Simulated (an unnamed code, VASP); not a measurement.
Two plane-wave programs on ZnS

The input INCAR:

```
PREC = Accurate
ENCUT = 600
EDIFF = 1E-6
ISMEAR = 0
SIGMA = 0.1
LREAL = F
LASPH = T
NELM = 100
ALGO = Normal
ISIF = 3
LWAVE = F
LCHARG = F
GGA = PE
IVDW = 12
IBRION = 2
NSW = 80
EDIFFG = -0.05
```

KPOINTS

```
Automatic mesh
0
Gamma
  6 6 2
```

Contents of POSCAR:

```
ZnS
1.0
    4.0305977447      0.0000000000      0.0000000000
   -2.0152988723      3.4906000393      0.0000000000
    0.0000000000      0.0000000000      9.1322912006
Zn S
3 3
Direct
    0.6512493676      0.6512493676      0.0000000000
    0.3487506324      0.0000000000      0.6666666667
    0.0000000000      0.3487506324      0.3333333333
    0.5435685535      0.5435685535      0.5000000000
    0.4564314465      0.0000000000      0.1666666667
    0.0000000000      0.4564314465      0.8333333333
```

Input for the unnamed code:

```yaml
crystal:
  lattice:
    - [4.0305977447, 0.0, 0.0]
    - [-2.0152988723, 3.4906000393, 0.0]
    - [0.0, 0.0, 9.1322912006]
  atoms:
    - { symbol: Zn, position: [0.6512493676, 0.6512493676, 0.0] }
    - { symbol: Zn, position: [0.3487506324, 0.0, 0.6666666667] }
    - { symbol: Zn, position: [0.0, 0.3487506324, 0.3333333333] }
    - { symbol: S, position: [0.5435685535, 0.5435685535, 0.5] }
    - { symbol: S, position: [0.4564314465, 0.0, 0.1666666667] }
    - { symbol: S, position: [0.0, 0.4564314465, 0.8333333333] }
basis:
  ecutwfc: 420
kpoints:
  mp_grid: { grid: [6, 6, 2] }
hamiltonian:
  xc: pbe
  dispersion: d3bj
scf:
  occupations: { method: gaussian, width: 0.1 }
output:
  forces: true
  stress: true
  eigenvalues: true
relax:
  adjacent_minimum: "off"
  f_tol: 0.05
  max_steps: 60
  cell: { stress_tol: 0.5 }
```

Alike in both runs: task relaxation of cell and atoms; functional PBE; dispersion D3(BJ); k mesh 6 × 6 × 2; occupations gaussian, width 0.1 eV; no spin polarisation.

|  | VASP | unnamed code |
| --- | --- | --- |
| version | VASP 6.6.1 | unnamed code |
| potentials or method | VASP PAW PBE potentials, release 64 (Zn, S), cutoff 600 eV | scalar-relativistic, plane waves, PAW |
| valence electrons in the cell | 54 | 54 |

|  | VASP | unnamed code | unnamed code less VASP |
| --- | --- | --- | --- |
| gap on the k mesh at the Fermi level, each at its own relaxed structure (eV) | 1.59 | 1.60 | +0.012 |
| relaxed volume (Å³/atom) | 17.59 | 17.54 | -0.043 |
| relaxed length of the cell vector where the two differ most in proportion (Å) | 8.656 | 8.613 | -0.0426 |

Noted on VASP's run: the volume moved by over 15 %.

Cost of the runs:

|  | unnamed code | VASP |
| --- | --- | --- |
| wall time | 21 s | not given |
| run on | 1 thread | 1 core |
| processor | Intel Xeon 6975P-C (Granite Rapids) | AMD EPYC 7R13 (Zen 3) |
| launch command | `dft run input.yaml --threads 1 --pin off --max-ram 2560MiB --backend cpu --events-out ev --progress --plain --runs-dir out` | `mpirun -np 1 vasp_std > vasp.out` |

Each time is that of a single run on a shared host, so it is rough. The unnamed code's time covers its whole relaxation, of 7 steps. The unnamed code was a development build.
